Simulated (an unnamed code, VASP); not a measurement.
One calculation of SnSe, two programs

```
Sn Se
1.0
    11.43531    0.00000    0.00000
     0.00000    4.15450    0.00000
     0.00000    0.00000    4.35612
Sn Se
4 4
Direct
  0.11826 0.25000 0.09375
  0.38174 0.75000 0.59375
  0.61826 0.25000 0.40625
  0.88174 0.75000 0.90625
  0.85750 0.25000 0.47689
  0.64250 0.75000 0.97689
  0.35750 0.25000 0.02311
  0.14250 0.75000 0.52311
```

Alike in both runs: task single point; functional r2SCAN; k mesh 4 × 8 × 8; occupations gaussian, width 0.02 eV; no spin polarisation.

```csv
,VASP,unnamed code
version,VASP 6.6.1,unnamed code
potentials or method,"VASP PAW PBE potentials, release 64 (Sn_d, Se)","scalar-relativistic, plane waves, PAW"
plane-wave cutoff (eV),520,500
valence electrons in the cell,80,120
```

|  | VASP | unnamed code | unnamed code less VASP |
| --- | --- | --- | --- |
| gap on the k mesh at the Fermi level (eV) | 0.72 | 0.73 | +0.008 |
| least direct gap on the mesh (eV) | 1.11 | 1.12 | +0.012 |
| pressure (GPa) | 2.0 | 2.0 | -0.03 |
| traceless stress, the component that is largest in VASP (GPa) | 0.26 | 0.27 | +0.008 |
| rms of the force components (eV/Å) | 0.086 | 0.094 | +0.0079 |

VASP's potentials were made for PBE, not for r2SCAN. Atom by atom the forces differ by 0.008 eV/Å (rms over components). The functional is the same, so the differences come from potentials, cutoffs and numerics. VASP's potentials hold 80 valence electrons a cell and the unnamed code's 120, so a difference there can come from the potentials and not from the codes.

Time and hardware:

- unnamed code: 40 s of wall time on 4 threads of an Intel Xeon Platinum 8175M (Skylake/Cascade Lake), started by `dft run input.yaml --threads 4 --pin off --max-ram 10240MiB --backend cpu --events-out ev --progress --plain --runs-dir out`.

Each time is that of a single run on a host shared with other jobs, which can slow it. A run may also have computed things that aren't shown. The unnamed code was a development build.
